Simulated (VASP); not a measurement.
# NbH2 (Fm-3m) in VASP: a series of runs

NbH2 is run at these levels: PBEsol; tasks: single point, relaxation of cell and atoms.

Everything below comes from runs of VASP 6.6.1. Logs are shortened: lines on timing, memory, paths and dates and some standing lists are left out, and cuts for length are marked.

## Step 1: The cell of the first run

The structure is cubic, space group Fm-3m (No. 225). The conventional cell has a = 4.488 Å, b = 4.488 Å, c = 4.488 Å, α = 90.00°, β = 90.00°, γ = 90.00°. Within 2.6 Å of Nb (site symmetry m-3m) lie 8 H at 1.94 Å. H (site symmetry -43m) has 4 Nb at 1.94 Å and 6 H at 2.24 Å within 2.6 Å.

## Step 2: Single point, PBEsol

INCAR reads:

```
SYSTEM = NbH2
ALGO = Normal ; EDIFF = 1E-7
ENCUT = 520 ; GGA = PS
ISIF = 2 ; ISMEAR = -1
LASPH = .True. ; LCHARG = .True.
LELF = .True. ; LREAL = .False.
LVHAR = .True. ; LWAVE = .False.
NBANDS = 14 ; NELM = 100
PREC = Accurate ; SIGMA = 0.05
```

KPOINTS reads:

```
k-points
0
Gamma
  16 16 16
  0 0 0
```

POSCAR reads:

```
NbH2
1.0
    0.0000000000      2.2440531135      2.2440531135
    2.2440531135      0.0000000000      2.2440531135
    2.2440531135      2.2440531135      0.0000000000
Nb H
1 2
Direct
    0.0000000000      0.0000000000      0.0000000000
    0.2500000000      0.2500000000      0.2500000000
    0.7500000000      0.7500000000      0.7500000000
```

Potentials or basis: VASP PAW PBE potentials, release 64 (Nb_sv, H).

Command:

```sh
$ cat potpaw_PBE.64/Nb_sv/POTCAR potpaw_PBE.64/H/POTCAR > POTCAR
$ mpirun -np 1 vasp_std > vasp.out
```

OUTCAR:

```text
SYSTEM = NbH2
   EDIFF = 1E-7
   ENCUT = 520
   GGA = PS
   ISIF = 2
   ISMEAR = -1
   LASPH = .True.
   LREAL = .False.
   NELM = 100
   PREC = Accurate

 ion  position               nearest neighbor table
   1  0.000  0.000  0.000-   2 1.94   3 1.94   3 1.94   3 1.94   3 1.94   2 1.94   2 1.94   2 1.94

   2  0.250  0.250  0.250-   1 1.94   1 1.94   1 1.94   1 1.94
   3  0.750  0.750  0.750-   1 1.94   1 1.94   1 1.94   1 1.94

  LATTYP: Found a face centered cubic cell.
 ALAT       =     4.4881062270

  Lattice vectors:

 A1 = (   0.0000000000,   2.2440531135,   2.2440531135)
 A2 = (   2.2440531135,   0.0000000000,   2.2440531135)
 A3 = (   2.2440531135,   2.2440531135,   0.0000000000)

Analysis of symmetry for initial positions (statically):
=====================================================================
 Subroutine PRICEL returns:
 Original cell was already a primitive cell.

 Routine SETGRP: Setting up the symmetry group for a
 face centered cubic supercell.

 Subroutine GETGRP returns: Found 48 space group operations
 (whereof 48 operations were pure point group operations)
 out of a pool of 48 trial point group operations.

The static configuration has the point symmetry O_h .

Analysis of symmetry for dynamics (positions and initial velocities):
=====================================================================
 Subroutine PRICEL returns:
 Original cell was already a primitive cell.

 Routine SETGRP: Setting up the symmetry group for a
 face centered cubic supercell.

 Subroutine GETGRP returns: Found 48 space group operations
 (whereof 48 operations were pure point group operations)
 out of a pool of 48 trial point group operations.

The dynamic configuration has the point symmetry O_h .

 Subroutine INISYM returns: Found 48 space group operations
 (whereof 48 operations are pure point group operations),
 and found     1 'primitive' translations

----------------------------------------------------------------------------------------

                                     Primitive cell

  volume of cell :      22.6011

  direct lattice vectors                    reciprocal lattice vectors
     0.000000000  2.244053114  2.244053114    -0.222811126  0.222811126  0.222811126
     2.244053114  0.000000000  2.244053114     0.222811126 -0.222811126  0.222811126
     2.244053114  2.244053114  0.000000000     0.222811126  0.222811126 -0.222811126

  length of vectors
     3.173570348  3.173570348  3.173570348     0.385920190  0.385920190  0.385920190

  position of ions in fractional coordinates (direct lattice)
     0.000000000  0.000000000  0.000000000
     0.250000000  0.250000000  0.250000000
     0.750000000  0.750000000  0.750000000

  ion indices of the primitive-cell ions
   primitive index   ion index
                 1           1
                 2           2
                 3           3

----------------------------------------------------------------------------------------

 KPOINTS: k-points

Automatic generation of k-mesh.
 Grid dimensions read from file:
 generate k-points for:   16   16   16

 Generating k-lattice:

  Cartesian coordinates                     Fractional coordinates (reciprocal lattice)
    -0.013925695  0.013925695  0.013925695     0.062500000  0.000000000  0.000000000
     0.013925695 -0.013925695  0.013925695     0.000000000  0.062500000  0.000000000
     0.013925695  0.013925695 -0.013925695     0.000000000  0.000000000  0.062500000

  Length of vectors
     0.024120012  0.024120012  0.024120012

  Shift w.r.t. Gamma in fractional coordinates (k-lattice)
     0.000000000  0.000000000  0.000000000

 Subroutine IBZKPT returns following result:
 ===========================================

 Found    145 irreducible k-points:

 Following reciprocal coordinates:
            Coordinates               Weight
  0.000000  0.000000  0.000000      1.000000
  0.062500  0.000000  0.000000      8.000000
  0.125000  0.000000  0.000000      8.000000
  0.187500  0.000000  0.000000      8.000000
  0.250000  0.000000  0.000000      8.000000
  0.312500  0.000000  0.000000      8.000000
[... 16 lines left out ...]
 -0.125000  0.062500  0.000000     24.000000
 -0.062500  0.062500  0.000000     12.000000
 [... further k-points ...]
   k-points           NKPTS =    145   k-points in BZ     NKDIM =    145   number of bands    NBANDS=     14
   number of dos      NEDOS =    301   number of ions     NIONS =      3
   total plane-waves  NPLWV =  13824
   dimension x,y,z NGX =    24 NGY =   24 NGZ =   24
   dimension x,y,z NGXF=    48 NGYF=   48 NGZF=   48
   ions per type =               1   2
   NGX,Y,Z   is equivalent  to a cutoff of  12.57, 12.57, 12.57 a.u.
   NGXF,Y,Z  is equivalent  to a cutoff of  25.14, 25.14, 25.14 a.u.
 SYSTEM =  NbH2
   PREC   = accura    normal or accurate (medium, high low for compatibility)
   ISTART =      0    job   : 0-new  1-cont  2-samecut
   ICHARG =      2    charge: 1-file 2-atom 10-const
   ISPIN  =      1    spin polarized calculation?
   LNONCOLLINEAR =      F non collinear calculations
   LSORBIT =      F    spin-orbit coupling
   LASPH  =      T    aspherical Exc in radial PAW
   ENCUT  =  520.0 eV  38.22 Ry    6.18 a.u.   5.90  5.90  5.90*2*pi/ulx,y,z
   NELM   =    100;   NELMIN=  2; NELMDL= -5     # of ELM steps
   EDIFF  = 0.1E-06   stopping-criterion for ELM
   LREAL  =      F    real-space projection
   EDIFFG = 0.1E-05   stopping-criterion for IOM
   NSW    =      0    number of steps for IOM
   IBRION =     -1    ionic relax: 0-MD 1-quasi-New 2-CG
   NFREE  =      0    steps in history (QN), initial steepest desc. (CG)
   ISIF   =      2    stress and relaxation
   ISYM   =      2    0-nonsym 1-usesym 2-fastsym
   POTIM  = 0.5000    time-step for ionic-motion
   TEBEG  =    0.0;   TEEND  =   0.0 temperature during run
   PSTRESS=    0.0 pullay stress
   NELECT =      15.0000    total number of electrons
   NUPDOWN=      -1.0000    fix difference up-down
   EMIN   =  10.00;   EMAX   =-10.00  energy-range for DOS
   EFERMI =   0.00;   METHOD = LEGACY
   ISMEAR =    -1;   SIGMA  =   0.05  broadening in eV -4-tet -1-fermi 0-gaus
   EFERMI_NEDOS =   21; number of points for ismear=-14 and -15
   IALGO  =     38    algorithm
   IMIX   =      4    mixing-type and parameters
     AMIX     =   0.40;   BMIX     =  1.00
     AMIX_MAG =   1.60;   BMIX_MAG =  1.00
  volume/ion in A,a.u.               =       7.53        50.84
  Fermi-wavevector in a.u.,A,eV,Ry     =   1.428002  2.698532 27.744857  2.039189
  Thomas-Fermi vector in A             =   2.548111
   LORBIT       =      0    0 simple, 1 ext, 2 COOP (PROOUT), +10 PAW based schemes
   GGA     = PS    functional components
   LHFCALC =     F    Hartree Fock is set to
   AEXX    =    0.0000 exact exchange contribution
   IVDW    =     0    specifies the selected vdW correction
   LEPSILON=     F    determine dielectric tensor
   LRPA    =     F    only Hartree local field effects (RPA)
 non-spin polarized calculation
  energy-cutoff  :      520.00
  volume of cell :       22.60
 maximum number of plane-waves:       620
   NGX = 11   NGY = 11   NGZ = 11

 number of electron      14.9999998 magnetization

 Free energy of the ion-electron system (eV)
  ---------------------------------------------------
  ext. energy  EPLUGINS =         0.00000000
  ---------------------------------------------------
  free energy    TOTEN  =       -18.50071606 eV

  energy without entropy =      -18.49347692  energy(sigma->0) =      -18.49709649

 E-fermi :  10.4845     XC(G=0): -12.4081

 val. band max:       10.4694096772   @ k =  -0.2500   0.2500   0.0625
 cond. band min:      10.4934445625   @ k =   0.2500   0.1875   0.0625
 fundamental gap:      0.0240348853
 Fermi energy:        10.4845220280

 k-point     1 :       0.0000    0.0000    0.0000
  band No.  band energies     occupation
      1     -44.7822      2.00000
      2     -20.5354      2.00000
      3     -20.5354      2.00000
      4     -20.5354      2.00000
      5      -0.4809      2.00000
      6       9.0263      2.00000
      7       9.0263      2.00000
      8       9.0263      2.00000
      9       9.3318      2.00000
     10      11.8329      0.00000
     11      11.8329      0.00000
     12      23.0691      0.00000
     13      24.0026      0.00000
     14      24.0026      0.00000

 k-point     2 :       0.0625    0.0000    0.0000
  band No.  band energies     occupation
      1     -44.7781      2.00000
      2     -20.5686      2.00000
      3     -20.5394      2.00000
      4     -20.5394      2.00000
      5      -0.3664      2.00000
      6       7.8875      2.00000
      7       9.0850      2.00000
      8       9.0850      2.00000
      9      10.6114      0.14648
     10      11.7808      0.00000
     11      11.7808      0.00000
     12      21.9389      0.00000
     13      24.2311      0.00000
     14      24.2311      0.00000

 k-point     3 :       0.1250    0.0000    0.0000
  band No.  band energies     occupation
      1     -44.7666      2.00000
      2     -20.6621      2.00000
      3     -20.5506      2.00000
      4     -20.5506      2.00000
      5      -0.0392      2.00000
      6       6.7884      2.00000
      7       9.2382      2.00000
      8       9.2382      2.00000
      9      11.6672      0.00000
     10      11.6672      0.00000
     11      12.1162      0.00000
     12      20.6567      0.00000
     13      24.8861      0.00000
     14      24.8861      0.00000
[... 324 lines left out ...]
 k-point    23 :      -0.1250    0.0625    0.0000
  band No.  band energies     occupation
      1     -44.7582      2.00000
      2     -20.7180      2.00000
      3     -20.5792      2.00000
      4     -20.5502      2.00000
      5       0.2054      2.00000
      6       6.2729      2.00000
      7       9.3514      2.00000
      8       9.3558      2.00000
      9      11.3609      0.00000
     10      11.8366      0.00000
     11      12.9178      0.00000
     12      20.2335      0.00000
     13      24.6559      0.00000
     14      25.6676      0.00000

 k-point    24 :      -0.0625    0.0625    0.0000
  band No.  band energies     occupation
      1     -44.7716      2.00000
      2     -20.6156      2.00000
      3     -20.5569      2.00000
      4     -20.5409      2.00000
      5      -0.1801      2.00000
      6       7.1561      2.00000
      7       9.1716      2.00000
      8       9.1972      2.00000
      9      11.5598      0.00000
     10      11.5815      0.00000
     11      11.8262      0.00000
     12      21.1812      0.00000
     13      24.2367      0.00000
     14      24.7671      0.00000

 [... further k-points ...]
[... 5 lines left out ...]
  --------------------------------------------------------------------------------------
  -------------------------------------------------------------------------------------
  Total        0.4961866      0.4961866      0.4961866     -0.0000000     -0.0000000      0.0000000
  in kB       35.1743637     35.1743637     35.1743637     -0.0000000     -0.0000000      0.0000000
  external PRESSURE =      35.1743637 kB  Pullay stress =       0.0000000 kB

 VOLUME and BASIS-vectors are now :
 -----------------------------------------------------------------------------
  energy-cutoff  :      520.00
  volume of cell :       22.60
      direct lattice vectors                 reciprocal lattice vectors
     0.000000000  2.244053114  2.244053114    -0.222811126  0.222811126  0.222811126
     2.244053114  0.000000000  2.244053114     0.222811126 -0.222811126  0.222811126
     2.244053114  2.244053114  0.000000000     0.222811126  0.222811126 -0.222811126

 POSITION                                       TOTAL-FORCE (eV/Angst)
 -----------------------------------------------------------------------------------
      0.00000      0.00000      0.00000         0.000000     -0.000000     -0.000000
      1.12203      1.12203      1.12203        -0.000000      0.000000      0.000000
      3.36608      3.36608      3.36608         0.000000     -0.000000     -0.000000
 -----------------------------------------------------------------------------------
    total drift:                               -0.000000      0.000000      0.000000

  FREE ENERGIE OF THE ION-ELECTRON SYSTEM (eV)
  ---------------------------------------------------
  free  energy   TOTEN  =       -18.5007160576 eV

  energy  without entropy=      -18.4934769152  energy(sigma->0) =      -18.49709649
```

Wall time 55 s (1 thread of AMD EPYC 7R43 (Zen 3), shared host); peak memory 0.14 GiB.

What came out:

```yaml
Free_energy: -18.5007 eV
Pressure: 3.5 GPa
Band_gap_on_the_k_mesh: zero (an odd number of electrons rules out a gap without spin polarisation)
```

Caveat: the cell stands under pressure; the PAW data sets were made with another functional, which shifts forces and pressure a little; an odd number of electrons without spin polarisation forces a metal; a magnetic or distorted state may lie lower.

## Step 3: Relaxation of cell and atoms, PBEsol, target pressure 10 GPa, at which the enthalpy is minimised

This run uses another cell than the first one, of 7.69 Å³/atom.

INCAR reads:

```
ALGO = Normal ; EDIFF = 1E-6
EDIFFG = -0.002 ; ENCUT = 600
GGA = PS ; IBRION = 2
ISIF = 3 ; ISMEAR = -1
LASPH = T ; LCHARG = F
LREAL = F ; LWAVE = F
NELM = 60 ; NSW = 100
PREC = Accurate ; PSTRESS = 100.0
SIGMA = 0.05
```

KPOINTS reads:

```
k-points
0
Gamma
  16 16 16
```

POSCAR reads:

```
NbH2
1.0
    0.0000000000      2.2590399897      2.2590399897
    2.2590399897      0.0000000000      2.2590399897
    2.2590399897      2.2590399897      0.0000000000
Nb H
1 2
Direct
    0.0000000000      0.0000000000      0.0000000000
    0.2500000000      0.2500000000      0.2500000000
    0.7500000000      0.7500000000      0.7500000000
```

Potentials or basis: VASP PAW PBE potentials, release 64 (Nb_sv, H).

Command:

```sh
$ cat potpaw_PBE.64/Nb_sv/POTCAR potpaw_PBE.64/H/POTCAR > POTCAR
$ mpirun -np 1 vasp_std > vasp.out
```

Wall time 3.8 min (1 thread of Intel Xeon 8481C, shared host); peak memory 0.2 GiB.

Results (log left out):

```
Free energy                                                : -18.4751 eV
Relaxed volume                                             : 7.32 Å³/atom
Relaxed cell                                               : a = 3.143 Å, b = 3.143 Å, c = 3.143 Å, α = 60.00°, β = 60.00°, γ = 60.00°
Space group after relaxing (to 0.1 Å)                      : Fm-3m (No. 225)
Energy change on relaxing (the run minimises the enthalpy) : +10.6 meV/atom
Ionic steps                                                : 3
Pressure after relaxing                                    : 10.0 GPa
Band gap on the k mesh                                     : zero (an odd number of electrons rules out a gap without spin polarisation)
```

Step by step:
```csv
step,energy change (eV),largest force (eV/Å),pressure (GPa),volume (Å³)
1,0.0000,0.0000,-0.36,23.06
2,0.0731,0.0000,15.78,21.44
3,0.0317,0.0000,10.00,21.95
```

Final structure:
```yaml
crystal:
  lattice:
    - [0.00000, 2.22243, 2.22243]
    - [2.22243, 0.00000, 2.22243]
    - [2.22243, 2.22243, 0.00000]
  atoms:
    - { symbol: Nb, position: [0.00000, 0.00000, 0.00000] }
    - { symbol: H, position: [0.25000, 0.25000, 0.25000] }
    - { symbol: H, position: [0.75000, 0.75000, 0.75000] }
```

Levels at points of the mesh, in eV from the Fermi level:
```
           k point  band 4  band 5  band 6  band 7  band 8  band 9  band 10  band 11
(0.00, 0.00, 0.00)  -30.96  -11.12   -1.51   -1.51   -1.51   -1.20     1.41     1.41
(0.50, 0.00, 0.00)  -31.07   -8.85   -4.92   -1.36   -1.36    2.95     2.95     5.09
(0.50, 0.50, 0.00)  -31.26   -8.04   -4.96   -4.78    3.15    3.23     3.23     7.50
```

Caveat: the cell is relaxed towards a set pressure, so the run minimises the enthalpy, not the energy; the PAW data sets were made with another functional, which shifts forces and pressure a little; an odd number of electrons without spin polarisation forces a metal; a magnetic or distorted state may lie lower.

[end of part 1 of 2]

The gap in the log of VASP goes by the Fermi energy; the results here count the filled bands.